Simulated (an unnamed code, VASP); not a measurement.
**TiHSe2: VASP beside the unnamed code**

```
CELL_PARAMETERS angstrom
3.48411 0.00000 0.00000
-1.74205 3.01732 0.00000
0.00000 0.00000 20.12850
ATOMIC_POSITIONS crystal
Ti 0.00000 0.00000 0.27644
Se 0.33333 0.66667 0.35415
Se 0.66667 0.33333 0.19872
H 0.66667 0.33333 0.36359
```

Alike in both runs: task single point; functional PBE; dispersion D3(BJ); k mesh 9 × 9 × 1; occupations gaussian, width 0.1 eV; collinear spin.

|  | VASP | unnamed code |
| --- | --- | --- |
| version | VASP 6.6.1 | unnamed code |
| potentials or method | VASP PAW PBE potentials, release 64 (Ti_sv, Se, H), cutoff 400 eV | scalar-relativistic, plane waves, PAW |
| valence electrons in the cell | 25 | 45 |

VASP gave:

- gap on the k mesh at the Fermi level (eV): none
- rms of the force components (eV/Å): 0.850
- net moment per atom (μB): 0.04
- size of the moment on the site where the two differ most (μB): 0.14
- work function, face that differs most (eV): 4.13

Task: Estimate the unnamed code's values.

Result: gap on the k mesh at the Fermi level (eV): none; rms of the force components (eV/Å): 0.846; net moment per atom (μB): 0.04; size of the moment on the site where the two differ most (μB): 0.12; work function, face that differs most (eV): 4.13.

Site moments also hang on the region over which each program counts them. Atom by atom the forces differ by 0.009 eV/Å (rms over components). A gap of «none» marks a metal or a gap that the smearing closes. VASP's potentials hold 25 valence electrons a cell and the unnamed code's 45, so a difference there can come from the potentials and not from the codes.

How long it took:

- unnamed code: 46 s of wall time on 1 thread of an Arm Neoverse V2, started by `dft run input.yaml --threads 1 --pin off --max-ram 3072MiB --backend cpu --events-out ev --progress --plain --runs-dir out`.

Each time is that of a single run on a host shared with other jobs, which can slow it. A run may also have computed things that aren't shown. The unnamed code was a development build. These times show the scale of the cost.
